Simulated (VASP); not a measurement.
Crystal: Y.

```
Y
1.0
     3.64740    0.00000    0.00000
    -1.82370    3.15874    0.00000
     0.00000    0.00000    5.73060
Y
2
Direct
  0.33333 0.66667 0.25000
  0.66667 0.33333 0.75000
```

```yaml
Program: VASP 6.6.1
Task: relaxation of cell and atoms
Functional: PBEsol
Potentials_or_basis: VASP PAW PBE potentials, release 64 (Y_sv)
Cutoff: 600 eV
k_mesh: 7 × 7 × 4
Occupations: fermi-dirac, width 0.02 eV
Spin: no spin polarisation
```

At the start: pressure -2.1 GPa; volume 33.01 Å³/atom.

Question: Where does the relaxation end?

Answer: Over 11 steps the energy falls by 11.6 meV/atom and the volume is 31.40 Å³/atom (-4.9 %); space group P6_3/mmc (No. 194, to 0.1 Å) before and after.

The path:
```
step  energy change (eV)  largest force (eV/Å)  pressure (GPa)  volume (Å³)
   1              0.0000                0.0000           -2.05        66.02
   2             -0.0216                0.0000            0.52        62.06
   3             -0.0226                0.0000            0.05        62.73
   4             -0.0226                0.0000           -0.02        62.79
   5             -0.0230                0.0000           -0.02        62.82
   6             -0.0232                0.0000           -0.06        62.88
   7             -0.0232                0.0000           -0.05        62.87
   8             -0.0232                0.0000           -0.03        62.85
   9             -0.0232                0.0000           -0.05        62.87
  10             -0.0232                0.0000            0.08        62.75
  11             -0.0232                0.0000           -0.01        62.80
```

Final structure:
```
CELL_PARAMETERS angstrom
3.60800 0.00000 0.00000
-1.80400 3.12462 0.00000
0.00000 0.00000 5.57056
ATOMIC_POSITIONS crystal
Y 0.33333 0.66667 0.25000
Y 0.66667 0.33333 0.75000
```

Caveat: the PAW data sets were made with another functional, which shifts forces and pressure a little.

Cost: the PBEsol cell relaxation behind this (2 atoms in its input) took 10 min of wall time on one MPI rank of Intel Xeon 8259CL. Launch command: `mpirun -np 1 vasp_std > vasp.out`. The host was shared, so the time is rough.
